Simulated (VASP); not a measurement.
# PaS2 (Fm-3m) in VASP: single point with PBE

Aim: the single point of PaS2 with PBE.

All numbers are computed with VASP 6.6.1; they aren't measurements. Logs are shortened: lines on timing, memory, paths and dates and some standing lists are left out, and cuts for length are marked.

## (1) The cell of the first run

The structure is cubic, space group Fm-3m (No. 225). Conventional cell: a = 6.517 Å, b = 6.517 Å, c = 6.517 Å, α = 90.00°, β = 90.00°, γ = 90.00°. Pa (site symmetry m-3m) has 8 S at 2.82 Å within 3.7 Å. Within 3.7 Å of S (site symmetry -43m) lie 4 Pa at 2.82 Å and 6 S at 3.26 Å.

## (2) Single point, PBE, collinear spin (23.07 Å³/atom)

INCAR

```
SYSTEM = PaS2
  PREC = Accurate
  ENCUT = 520
  EDIFF = 1E-6
  ISMEAR = 0
  SIGMA = 0.05
  LREAL = .False.
  LASPH = .True.
  NELM = 150
  ALGO = Normal
  ISIF = 2
  LWAVE = .False.
  LCHARG = .True.
  ISPIN = 2
  MAGMOM = 0.95 0 0
  LORBIT = 11
  LMAXMIX = 6
  GGA = PE
  LELF = .True.
  LVHAR = .True.
  NBANDS = 24
```

KPOINTS

```
Automatic mesh
0
Gamma
  10 10 10
  0 0 0
```

POSCAR

```
PaS2
1.0
    0.0000000000      3.2584940246      3.2584940246
    3.2584940246      0.0000000000      3.2584940246
    3.2584940246      3.2584940246      0.0000000000
Pa S
1 2
Direct
    0.0000000000      0.0000000000      0.0000000000
    0.2500000000      0.2500000000      0.2500000000
    0.7500000000      0.7500000000      0.7500000000
```

Potentials or basis: VASP PAW PBE potentials, release 64 (Pa, S).

Command:

```console
$ cat potpaw_PBE.64/Pa/POTCAR potpaw_PBE.64/S/POTCAR > POTCAR
$ mpirun -np 1 vasp_std > vasp.out
```

OUTCAR:

```text
SYSTEM = PaS2
   PREC = Accurate
   ENCUT = 520
   EDIFF = 1E-6
   ISMEAR = 0
   LREAL = .False.
   LASPH = .True.
   NELM = 150
   ISIF = 2
   ISPIN = 2
   LORBIT = 11
   GGA = PE

 ion  position               nearest neighbor table
   1  0.000  0.000  0.000-   3 2.82   3 2.82   2 2.82   2 2.82   3 2.82   2 2.82   3 2.82   2 2.82

   2  0.250  0.250  0.250-   1 2.82   1 2.82   1 2.82   1 2.82
   3  0.750  0.750  0.750-   1 2.82   1 2.82   1 2.82   1 2.82

  LATTYP: Found a face centered cubic cell.
 ALAT       =     6.5169880492

  Lattice vectors:

 A1 = (   0.0000000000,   3.2584940246,   3.2584940246)
 A2 = (   3.2584940246,   0.0000000000,   3.2584940246)
 A3 = (   3.2584940246,   3.2584940246,   0.0000000000)

Analysis of symmetry for initial positions (statically):
=====================================================================
 Subroutine PRICEL returns:
 Original cell was already a primitive cell.

 Routine SETGRP: Setting up the symmetry group for a
 face centered cubic supercell.

 Subroutine GETGRP returns: Found 48 space group operations
 (whereof 48 operations were pure point group operations)
 out of a pool of 48 trial point group operations.

The static configuration has the point symmetry O_h .

Analysis of symmetry for dynamics (positions and initial velocities):
=====================================================================
 Subroutine PRICEL returns:
 Original cell was already a primitive cell.

 Routine SETGRP: Setting up the symmetry group for a
 face centered cubic supercell.

 Subroutine GETGRP returns: Found 48 space group operations
 (whereof 48 operations were pure point group operations)
 out of a pool of 48 trial point group operations.

The dynamic configuration has the point symmetry O_h .

Analysis of structural, dynamic, and magnetic symmetry:
=====================================================================
 Subroutine PRICEL returns:
 Original cell was already a primitive cell.

 Routine SETGRP: Setting up the symmetry group for a
 face centered cubic supercell.

 Subroutine GETGRP returns: Found 48 space group operations
 (whereof 48 operations were pure point group operations)
 out of a pool of 48 trial point group operations.

The overall configuration has the point symmetry O_h .

 Subroutine INISYM returns: Found 48 space group operations
 (whereof 48 operations are pure point group operations),
 and found     1 'primitive' translations

----------------------------------------------------------------------------------------

                                     Primitive cell

  volume of cell :      69.1960

  direct lattice vectors                    reciprocal lattice vectors
     0.000000000  3.258494025  3.258494025    -0.153445118  0.153445118  0.153445118
     3.258494025  0.000000000  3.258494025     0.153445118 -0.153445118  0.153445118
     3.258494025  3.258494025  0.000000000     0.153445118  0.153445118 -0.153445118

  length of vectors
     4.608206443  4.608206443  4.608206443     0.265774740  0.265774740  0.265774740

  position of ions in fractional coordinates (direct lattice)
     0.000000000  0.000000000  0.000000000
     0.250000000  0.250000000  0.250000000
     0.750000000  0.750000000  0.750000000

  ion indices of the primitive-cell ions
   primitive index   ion index
                 1           1
                 2           2
                 3           3

----------------------------------------------------------------------------------------

 KPOINTS: Automatic mesh

Automatic generation of k-mesh.
 Grid dimensions read from file:
 generate k-points for:   10   10   10

 Generating k-lattice:

  Cartesian coordinates                     Fractional coordinates (reciprocal lattice)
    -0.015344512  0.015344512  0.015344512     0.100000000  0.000000000  0.000000000
     0.015344512 -0.015344512  0.015344512     0.000000000  0.100000000  0.000000000
     0.015344512  0.015344512 -0.015344512     0.000000000  0.000000000  0.100000000

  Length of vectors
     0.026577474  0.026577474  0.026577474

  Shift w.r.t. Gamma in fractional coordinates (k-lattice)
     0.000000000  0.000000000  0.000000000

 Subroutine IBZKPT returns following result:
 ===========================================

 Found     47 irreducible k-points:

 Following reciprocal coordinates:
            Coordinates               Weight
  0.000000  0.000000  0.000000      1.000000
  0.100000  0.000000  0.000000      8.000000
  0.200000  0.000000  0.000000      8.000000
  0.300000  0.000000  0.000000      8.000000
  0.400000  0.000000  0.000000      8.000000
  0.500000  0.000000  0.000000      4.000000
[... 16 lines left out ...]
  0.300000  0.300000  0.000000      6.000000
  0.400000  0.300000  0.000000     24.000000
 [... further k-points ...]
   k-points           NKPTS =     47   k-points in BZ     NKDIM =     47   number of bands    NBANDS=     24
   number of dos      NEDOS =    301   number of ions     NIONS =      3
   total plane-waves  NPLWV =  46656
   dimension x,y,z NGX =    36 NGY =   36 NGZ =   36
   dimension x,y,z NGXF=    72 NGYF=   72 NGZF=   72
   ions per type =               1   2
   NGX,Y,Z   is equivalent  to a cutoff of  12.99, 12.99, 12.99 a.u.
   NGXF,Y,Z  is equivalent  to a cutoff of  25.97, 25.97, 25.97 a.u.
 SYSTEM =  PaS2
   PREC   = accura    normal or accurate (medium, high low for compatibility)
   ISTART =      0    job   : 0-new  1-cont  2-samecut
   ICHARG =      2    charge: 1-file 2-atom 10-const
   ISPIN  =      2    spin polarized calculation?
   LNONCOLLINEAR =      F non collinear calculations
   LSORBIT =      F    spin-orbit coupling
   LASPH  =      T    aspherical Exc in radial PAW
   ENCUT  =  520.0 eV  38.22 Ry    6.18 a.u.   8.57  8.57  8.57*2*pi/ulx,y,z
   NELM   =    150;   NELMIN=  2; NELMDL= -5     # of ELM steps
   EDIFF  = 0.1E-05   stopping-criterion for ELM
   LREAL  =      F    real-space projection
   EDIFFG = 0.1E-04   stopping-criterion for IOM
   NSW    =      0    number of steps for IOM
   IBRION =     -1    ionic relax: 0-MD 1-quasi-New 2-CG
   NFREE  =      0    steps in history (QN), initial steepest desc. (CG)
   ISIF   =      2    stress and relaxation
   ISYM   =      2    0-nonsym 1-usesym 2-fastsym
   POTIM  = 0.5000    time-step for ionic-motion
   TEBEG  =    0.0;   TEEND  =   0.0 temperature during run
   PSTRESS=    0.0 pullay stress
   NELECT =      25.0000    total number of electrons
   NUPDOWN=      -1.0000    fix difference up-down
   EMIN   =  10.00;   EMAX   =-10.00  energy-range for DOS
   EFERMI =   0.00;   METHOD = LEGACY
   ISMEAR =     0;   SIGMA  =   0.05  broadening in eV -4-tet -1-fermi 0-gaus
   EFERMI_NEDOS =   21; number of points for ismear=-14 and -15
   IALGO  =     38    algorithm
   IMIX   =      4    mixing-type and parameters
     AMIX     =   0.40;   BMIX     =  1.00
     AMIX_MAG =   1.60;   BMIX_MAG =  1.00
  volume/ion in A,a.u.               =      23.07       155.65
  Fermi-wavevector in a.u.,A,eV,Ry     =   1.165989  2.203400 18.497544  1.359531
  Thomas-Fermi vector in A             =   2.302508
   LORBIT       =     11    0 simple, 1 ext, 2 COOP (PROOUT), +10 PAW based schemes
   GGA     = PE    functional components
   LHFCALC =     F    Hartree Fock is set to
   AEXX    =    0.0000 exact exchange contribution
   IVDW    =     0    specifies the selected vdW correction
   LEPSILON=     F    determine dielectric tensor
   LRPA    =     F    only Hartree local field effects (RPA)
 spin polarized calculation
 Gauss-broadening in eV      SIGMA  =   0.05
  energy-cutoff  :      520.00
  volume of cell :       69.20
 maximum number of plane-waves:      1892
 NGX is ok and might be reduce to    36
   NGX = 17   NGY = 17   NGZ = 17

 number of electron      25.0000000 magnetization       0.9999999

 Free energy of the ion-electron system (eV)
  ---------------------------------------------------
  ext. energy  EPLUGINS =         0.00000000
  ---------------------------------------------------
  free energy    TOTEN  =       -22.54055583 eV

  energy without entropy =      -22.53571840  energy(sigma->0) =      -22.53813711

 E-fermi :   8.3851     XC(G=0): -10.1813

 val. band max:        8.3641389489   @ k =   0.3000   0.2000   0.1000
 cond. band min:       8.3881403676   @ k =  -0.4000   0.4000   0.0000
 fundamental gap:      0.0240014187
 Fermi energy:         8.3851033071

 spin component 1

 k-point     1 :       0.0000    0.0000    0.0000
  band No.  band energies     occupation
      1     -34.5628      1.00000
      2     -11.0239      1.00000
      3     -11.0239      1.00000
      4     -11.0239      1.00000
      5      -6.3206      1.00000
      6      -4.0285      1.00000
[... 16 lines left out ...]
     23      14.4929      0.00000
     24      14.4929      0.00000
[... 598 lines left out ...]
      2     -11.5264      1.00000
      3     -11.1540      1.00000
      4     -11.1297      1.00000
      5      -4.8261      1.00000
      6      -4.6720      1.00000
[... 16 lines left out ...]
     23      12.6657      0.00000
     24      13.3650      0.00000

 [... further k-points ...]

 spin component 2

 k-point     1 :       0.0000    0.0000    0.0000
  band No.  band energies     occupation
      1     -34.0238      1.00000
      2     -10.6193      1.00000
      3     -10.6193      1.00000
      4     -10.6193      1.00000
      5      -6.3140      1.00000
      6      -4.0582      1.00000
[... 16 lines left out ...]
     23      14.6809      0.00000
     24      14.6809      0.00000
[... 598 lines left out ...]
      2     -11.1685      1.00000
      3     -10.7579      1.00000
      4     -10.7309      1.00000
      5      -4.8379      1.00000
      6      -4.6361      1.00000
[... 16 lines left out ...]
     23      12.8432      0.00000
     24      13.5255      0.00000

 [... further k-points ...]
[... 5 lines left out ...]
  --------------------------------------------------------------------------------------
  -------------------------------------------------------------------------------------
  Total       -0.3229703     -0.3229703     -0.3229703     -0.0000000      0.0000000     -0.0000000
  in kB       -7.4781202     -7.4781202     -7.4781202     -0.0000000      0.0000000     -0.0000000
  external PRESSURE =      -7.4781202 kB  Pullay stress =       0.0000000 kB

 VOLUME and BASIS-vectors are now :
 -----------------------------------------------------------------------------
  energy-cutoff  :      520.00
  volume of cell :       69.20
      direct lattice vectors                 reciprocal lattice vectors
     0.000000000  3.258494025  3.258494025    -0.153445118  0.153445118  0.153445118
     3.258494025  0.000000000  3.258494025     0.153445118 -0.153445118  0.153445118
     3.258494025  3.258494025  0.000000000     0.153445118  0.153445118 -0.153445118

 POSITION                                       TOTAL-FORCE (eV/Angst)
 -----------------------------------------------------------------------------------
      0.00000      0.00000      0.00000        -0.000000     -0.000000     -0.000000
      1.62925      1.62925      1.62925         0.000000      0.000000      0.000000
      4.88774      4.88774      4.88774        -0.000000     -0.000000     -0.000000
 -----------------------------------------------------------------------------------
    total drift:                                0.000000      0.000000      0.000000

  FREE ENERGIE OF THE ION-ELECTRON SYSTEM (eV)
  ---------------------------------------------------
  free  energy   TOTEN  =       -22.5405558260 eV

  energy  without entropy=      -22.5357183958  energy(sigma->0) =      -22.53813711

 total charge

# of ion       s       p       d       f       tot
--------------------------------------------------
    1        2.127   5.894   0.942   1.549  10.511
    2        1.333   2.446   0.000   0.000   3.779
    3        1.333   2.446   0.000   0.000   3.779
--------------------------------------------------
tot          4.793  10.785   0.942   1.549  18.069

 magnetization (x)

# of ion       s       p       d       f       tot
--------------------------------------------------
    1        0.014   0.012   0.053   0.858   0.938
    2       -0.003  -0.034   0.000   0.000  -0.037
    3       -0.003  -0.034   0.000   0.000  -0.037
--------------------------------------------------
tot          0.008  -0.056   0.053   0.858   0.863
```

It took 3.5 min on 1 thread of Intel Xeon Platinum 8375C at 2.90GHz (Ice Lake), shared host; peak memory 0.33 GiB.

Results:

* Free energy: -22.5406 eV
* Pressure: -0.7 GPa
* Band gap on the k mesh: zero (filled and empty bands overlap)
* Net moment: 1.00 μB per cell
* Site moments: Pa +0.94; S -0.04 μB
* Valence electrons inside the program's atomic spheres: Pa 10.51; S 3.78

Caveat: spin-orbit coupling is left out, which moves the levels of the heavy elements.

The gap in the log of VASP goes by the Fermi energy; the results here count the filled bands.